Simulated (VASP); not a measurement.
# Be (R-3) in VASP: single point with PBE

Aim: the single point of Be with PBE.

All numbers are computed with VASP 6.6.1; they aren't measurements. Logs are shortened: lines on timing, memory, paths and dates and some standing lists are left out, and cuts for length are marked.

**1. The cell of the first run**

The typed cell holds 7 atoms: a = 3.930 Å, b = 3.930 Å, c = 3.930 Å, α = 89.99°, β = 89.99°, γ = 89.99°.

The cell was generated, and may not be a known phase.

**2. Single point, PBE**

Input file INCAR:

```
PREC = Accurate ; ENCUT = 600
EDIFF = 1E-6 ; ISMEAR = 0
SIGMA = 0.1 ; LREAL = F
LASPH = T ; NELM = 120
ALGO = Normal ; ISIF = 2
LWAVE = F ; LCHARG = T
GGA = PE ; LELF = T
LVHAR = T ; NBANDS = 16
GGA_COMPAT = F
```

Input file KPOINTS:

```
Automatic mesh
0
Gamma
  6 6 6
```

Input file POSCAR:

```
Be
1.0
    2.7785434966      1.6041928345      2.2692425350
   -2.7785434966      1.6041928345      2.2692425350
    0.0000000000     -3.2083856726      2.2692425325
Be
7
Direct
    0.4999240404     -0.0005975511      0.7532338552
    0.7532338552      0.4999240404     -0.0005975511
   -0.0005975511      0.7532338552      0.4999240404
    0.5000759596      1.0005975511      0.2467661448
    0.2467661448      0.5000759596      1.0005975511
    1.0005975511      0.2467661448      0.5000759596
    0.0000000000      0.0000000000      0.0000000000
```

Potentials or basis: VASP PAW PBE potentials, release 64 (Be).

The run is started by

```console
$ cat potpaw_PBE.64/Be/POTCAR > POTCAR
$ mpirun -np 1 vasp_std > vasp.out
```

OUTCAR:

```text
PREC = Accurate
   ENCUT = 600
   EDIFF = 1E-6
   ISMEAR = 0
   LREAL = F
   LASPH = T
   NELM = 120
   ISIF = 2
   GGA = PE

 ion  position               nearest neighbor table
   1  0.500  0.999  0.753-   4 1.94   4 1.99   7 2.19   7 2.19
   2  0.753  0.500  0.999-   5 1.94   5 1.99   7 2.19   7 2.19
   3  0.999  0.753  0.500-   6 1.94   6 1.99   7 2.19   7 2.19
   4  0.500  0.001  0.247-   1 1.94   1 1.99   7 2.19   7 2.19
   5  0.247  0.500  0.001-   2 1.94   2 1.99   7 2.19   7 2.19
   6  0.001  0.247  0.500-   3 1.94   3 1.99   7 2.19   7 2.19
   7  0.000  0.000  0.000-   1 2.19   4 2.19   3 2.19   6 2.19   5 2.19   2 2.19   5 2.19   2 2.19
                             4 2.19   1 2.19   6 2.19   3 2.19

  LATTYP: Found a trigonal (rhomboedric) cell.
 ALAT       =     3.9297837466
 COS(alpha) =     0.0001678648

  Lattice vectors:

 A1 = (   2.7785434966,   1.6041928345,   2.2692425350)
 A2 = (  -2.7785434966,   1.6041928345,   2.2692425350)
 A3 = (   0.0000000000,  -3.2083856726,   2.2692425325)

Analysis of symmetry for initial positions (statically):
=====================================================================
 Subroutine PRICEL returns:
 Original cell was already a primitive cell.

 Routine SETGRP: Setting up the symmetry group for a
 trigonal (rhombohedral) supercell.

 Subroutine GETGRP returns: Found  6 space group operations
 (whereof  6 operations were pure point group operations)
 out of a pool of 12 trial point group operations.

The static configuration has the point symmetry S_6 .

Analysis of symmetry for dynamics (positions and initial velocities):
=====================================================================
 Subroutine PRICEL returns:
 Original cell was already a primitive cell.

 Routine SETGRP: Setting up the symmetry group for a
 trigonal (rhombohedral) supercell.

 Subroutine GETGRP returns: Found  6 space group operations
 (whereof  6 operations were pure point group operations)
 out of a pool of 12 trial point group operations.

The dynamic configuration has the point symmetry S_6 .

 Subroutine INISYM returns: Found  6 space group operations
 (whereof  6 operations are pure point group operations),
 and found     1 'primitive' translations

----------------------------------------------------------------------------------------

                                     Primitive cell

  volume of cell :      60.6884

  direct lattice vectors                    reciprocal lattice vectors
     2.778543497  1.604192835  2.269242535     0.179950395  0.103894409  0.146891894
    -2.778543497  1.604192835  2.269242535    -0.179950395  0.103894409  0.146891894
     0.000000000 -3.208385673  2.269242532     0.000000000 -0.207788818  0.146891894

  length of vectors
     3.929783747  3.929783747  3.929783747     0.254466936  0.254466936  0.254466936

  position of ions in fractional coordinates (direct lattice)
     0.499924040  0.999402449  0.753233855
     0.753233855  0.499924040  0.999402449
     0.999402449  0.753233855  0.499924040
     0.500075960  0.000597551  0.246766145
     0.246766145  0.500075960  0.000597551
     0.000597551  0.246766145  0.500075960
     0.000000000  0.000000000  0.000000000

  ion indices of the primitive-cell ions
   primitive index   ion index
                 1           1
                 2           2
                 3           3
                 4           4
                 5           5
                 6           6
                 7           7

----------------------------------------------------------------------------------------

 KPOINTS: Automatic mesh

Automatic generation of k-mesh.
 Grid dimensions read from file:
 generate k-points for:    6    6    6

 Generating k-lattice:

  Cartesian coordinates                     Fractional coordinates (reciprocal lattice)
     0.029991733  0.017315735  0.024481982     0.166666667 -0.000000000 -0.000000000
    -0.029991733  0.017315735  0.024481982    -0.000000000  0.166666667 -0.000000000
     0.000000000 -0.034631470  0.024481982     0.000000000  0.000000000  0.166666667

  Length of vectors
     0.042411156  0.042411156  0.042411156

  Shift w.r.t. Gamma in fractional coordinates (k-lattice)
     0.000000000  0.000000000  0.000000000

 Subroutine IBZKPT returns following result:
 ===========================================

 Found     40 irreducible k-points:

 Following reciprocal coordinates:
            Coordinates               Weight
  0.000000  0.000000  0.000000      1.000000
  0.166667  0.000000  0.000000      6.000000
  0.333333 -0.000000  0.000000      6.000000
  0.500000 -0.000000  0.000000      3.000000
  0.166667  0.166667  0.000000      6.000000
  0.333333  0.166667  0.000000      6.000000
[... 16 lines left out ...]
  0.333333  0.333333  0.166667      6.000000
  0.500000  0.333333  0.166667      6.000000
 [... further k-points ...]
   k-points           NKPTS =     40   k-points in BZ     NKDIM =     40   number of bands    NBANDS=     16
   number of dos      NEDOS =    301   number of ions     NIONS =      7
   total plane-waves  NPLWV =  32768
   dimension x,y,z NGX =    32 NGY =   32 NGZ =   32
   dimension x,y,z NGXF=    64 NGYF=   64 NGZF=   64
   ions per type =               7
   NGX,Y,Z   is equivalent  to a cutoff of  13.54, 13.54, 13.54 a.u.
   NGXF,Y,Z  is equivalent  to a cutoff of  27.07, 27.07, 27.07 a.u.
 SYSTEM =  unknown system
   PREC   = accura    normal or accurate (medium, high low for compatibility)
   ISTART =      0    job   : 0-new  1-cont  2-samecut
   ICHARG =      2    charge: 1-file 2-atom 10-const
   ISPIN  =      1    spin polarized calculation?
   LNONCOLLINEAR =      F non collinear calculations
   LSORBIT =      F    spin-orbit coupling
   LASPH  =      T    aspherical Exc in radial PAW
   ENCUT  =  600.0 eV  44.10 Ry    6.64 a.u.   7.85  7.85  7.85*2*pi/ulx,y,z
   NELM   =    120;   NELMIN=  2; NELMDL= -5     # of ELM steps
   EDIFF  = 0.1E-05   stopping-criterion for ELM
   LREAL  =      F    real-space projection
   EDIFFG = 0.1E-04   stopping-criterion for IOM
   NSW    =      0    number of steps for IOM
   IBRION =     -1    ionic relax: 0-MD 1-quasi-New 2-CG
   NFREE  =      0    steps in history (QN), initial steepest desc. (CG)
   ISIF   =      2    stress and relaxation
   ISYM   =      2    0-nonsym 1-usesym 2-fastsym
   POTIM  = 0.5000    time-step for ionic-motion
   TEBEG  =    0.0;   TEEND  =   0.0 temperature during run
   PSTRESS=    0.0 pullay stress
   NELECT =      14.0000    total number of electrons
   NUPDOWN=      -1.0000    fix difference up-down
   EMIN   =  10.00;   EMAX   =-10.00  energy-range for DOS
   EFERMI =   0.00;   METHOD = LEGACY
   ISMEAR =     0;   SIGMA  =   0.10  broadening in eV -4-tet -1-fermi 0-gaus
   EFERMI_NEDOS =   21; number of points for ismear=-14 and -15
   IALGO  =     38    algorithm
   IMIX   =      4    mixing-type and parameters
     AMIX     =   0.40;   BMIX     =  1.00
     AMIX_MAG =   1.60;   BMIX_MAG =  1.00
  volume/ion in A,a.u.               =       8.67        58.51
  Fermi-wavevector in a.u.,A,eV,Ry     =   1.004035  1.897351 13.715847  1.008086
  Thomas-Fermi vector in A             =   2.136625
   LORBIT       =      0    0 simple, 1 ext, 2 COOP (PROOUT), +10 PAW based schemes
   GGA     = PE    functional components
   LHFCALC =     F    Hartree Fock is set to
   AEXX    =    0.0000 exact exchange contribution
   IVDW    =     0    specifies the selected vdW correction
   LEPSILON=     F    determine dielectric tensor
   LRPA    =     F    only Hartree local field effects (RPA)
 non-spin polarized calculation
 Gauss-broadening in eV      SIGMA  =   0.10
  energy-cutoff  :      600.00
  volume of cell :       60.69
 maximum number of plane-waves:      2048
   NGX = 15   NGY = 15   NGZ = 15

 number of electron      14.0000000 magnetization

 Free energy of the ion-electron system (eV)
  ---------------------------------------------------
  ext. energy  EPLUGINS =         0.00000000
  ---------------------------------------------------
  free energy    TOTEN  =       -25.10985527 eV

  energy without entropy =      -25.10101876  energy(sigma->0) =      -25.10543702

 E-fermi :   5.7243     XC(G=0): -10.2166

 val. band max:        5.6918976938   @ k =   0.3333   0.1667   0.0000
 cond. band min:       5.7508249392   @ k =  -0.3333  -0.0000  -0.1667
 fundamental gap:      0.0589272454
 Fermi energy:         5.7242683398

 k-point     1 :       0.0000    0.0000    0.0000
  band No.  band energies     occupation
      1      -4.6749      2.00000
      2       1.7092      2.00000
      3       1.7152      2.00000
      4       1.7152      2.00000
      5       2.5792      2.00000
      6       2.5792      2.00000
[... 8 lines left out ...]
     15      10.4598      0.00000
     16      14.0831      0.00000

 k-point     2 :       0.1667    0.0000    0.0000
  band No.  band energies     occupation
      1      -4.4797      2.00000
      2       0.2185      2.00000
      3       1.8344      2.00000
      4       1.9612      2.00000
      5       2.6810      2.00000
      6       3.2500      2.00000
[... 8 lines left out ...]
     15      12.8309      0.00000
     16      14.3077      0.00000

 k-point     3 :       0.3333   -0.0000    0.0000
  band No.  band energies     occupation
      1      -3.9042      2.00000
      2      -1.4525      2.00000
      3       2.1153      2.00000
      4       2.7030      2.00000
      5       2.9386      2.00000
      6       3.3960      2.00000
[... 8 lines left out ...]
     15      13.5882      0.00000
     16      14.3541      0.00000
[... 362 lines left out ...]
 k-point    23 :       0.3333    0.3333    0.1667
  band No.  band energies     occupation
      1      -2.9434      2.00000
      2      -0.5590      2.00000
      3      -0.4359      2.00000
      4       1.6362      2.00000
      5       2.1487      2.00000
      6       3.6677      2.00000
[... 8 lines left out ...]
     15      13.7249      0.00000
     16      15.3055      0.00000

 k-point    24 :       0.5000    0.3333    0.1667
  band No.  band energies     occupation
      1      -2.2646      2.00000
      2      -1.5426      2.00000
      3       0.0920      2.00000
      4       1.1455      2.00000
      5       2.3130      2.00000
      6       2.9939      2.00000
[... 8 lines left out ...]
     15      15.1357      0.00000
     16      15.3758      0.00000

 [... further k-points ...]
[... 5 lines left out ...]
  --------------------------------------------------------------------------------------
  -------------------------------------------------------------------------------------
  Total        0.1762118      0.1762118      0.1352904      0.0000000      0.0000000     -0.0000000
  in kB        4.6519993      4.6519993      3.5716713      0.0000002      0.0000000     -0.0000000
  external PRESSURE =       4.2918900 kB  Pullay stress =       0.0000000 kB

 VOLUME and BASIS-vectors are now :
 -----------------------------------------------------------------------------
  energy-cutoff  :      600.00
  volume of cell :       60.69
      direct lattice vectors                 reciprocal lattice vectors
     2.778543497  1.604192835  2.269242535     0.179950395  0.103894409  0.146891894
    -2.778543497  1.604192835  2.269242535    -0.179950395  0.103894409  0.146891894
     0.000000000 -3.208385673  2.269242532     0.000000000 -0.207788818  0.146891894

 POSITION                                       TOTAL-FORCE (eV/Angst)
 -----------------------------------------------------------------------------------
     -1.38782     -0.01146      5.11161        -0.001768      0.002744      0.003865
      0.70383     -1.19616      5.11161        -0.001493     -0.002903      0.003865
      0.68399      1.20762      5.11161         0.003261      0.000159      0.003865
      1.38782      0.01146      1.69612         0.001768     -0.002744     -0.003865
     -0.70383      1.19616      1.69612         0.001493      0.002903     -0.003865
     -0.68399     -1.20762      1.69612        -0.003261     -0.000159     -0.003865
      0.00000      0.00000      0.00000        -0.000000      0.000000      0.000000
 -----------------------------------------------------------------------------------
    total drift:                               -0.000000      0.000000     -0.000000

  FREE ENERGIE OF THE ION-ELECTRON SYSTEM (eV)
  ---------------------------------------------------
  free  energy   TOTEN  =       -25.1098552679 eV

  energy  without entropy=      -25.1010187632  energy(sigma->0) =      -25.10543702
```

It used 41 s of CPU time on 1 thread of Intel(R) Xeon(R) Processor (Emerald Rapids), on a shared host.

Results:

```yaml
Free_energy: -25.1099 eV
Pressure: 0.4 GPa
Largest_force: 0.005 eV/Å
Band_gap_on_the_k_mesh: zero (bands 7 and 8 overlap by 4.12 eV)
```

Forces in eV/Å, atoms in the order of the input:
```
Be  -0.002  0.003  0.004
Be  -0.001 -0.003  0.004
Be   0.003  0.000  0.004
Be   0.002 -0.003 -0.004
Be   0.001  0.003 -0.004
Be  -0.003  0.000 -0.004
Be   0.000  0.000  0.000
```

The gap in the log of VASP goes by the Fermi energy; the results here count the filled bands.